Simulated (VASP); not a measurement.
Au, 1 atom in the cell. Symmetry: Fm-3m, No. 225, cubic system. Conventional cell: a = 4.083 Å, b = 4.083 Å, c = 4.083 Å, α = 90.00°, β = 90.00°, γ = 90.00°. Au (site symmetry m-3m) has 12 Au at 2.89 Å within 3.8 Å. 

```yaml
Program: VASP 6.6.1
Task: single point
Functional: PBEsol
Potentials_or_basis: VASP PAW PBE potentials, release 64 (Au)
Cutoff: 500 eV
k_mesh: 14 × 14 × 14
Occupations: gaussian, width 0.1 eV
Spin: no spin polarisation
Dipole_correction: no
Further_INCAR_settings: ALGO = Normal; EDIFF = 1e-06; NBANDS = 12
```

Potentials or basis: VASP PAW PBE potentials, release 64 (Au).

Launch:

```console
$ cat potpaw_PBE.64/Au/POTCAR > POTCAR
$ mpirun -np 1 vasp_std > vasp.out
```

Hardware: 1 thread of Intel Xeon 8481C, on a shared host.

Estimate the wall time of this run.

Run time: 11 s on 1 thread of Intel Xeon 8481C (shared host), peak memory 0.15 GiB. Counts: scf iterations 11, k points 104.
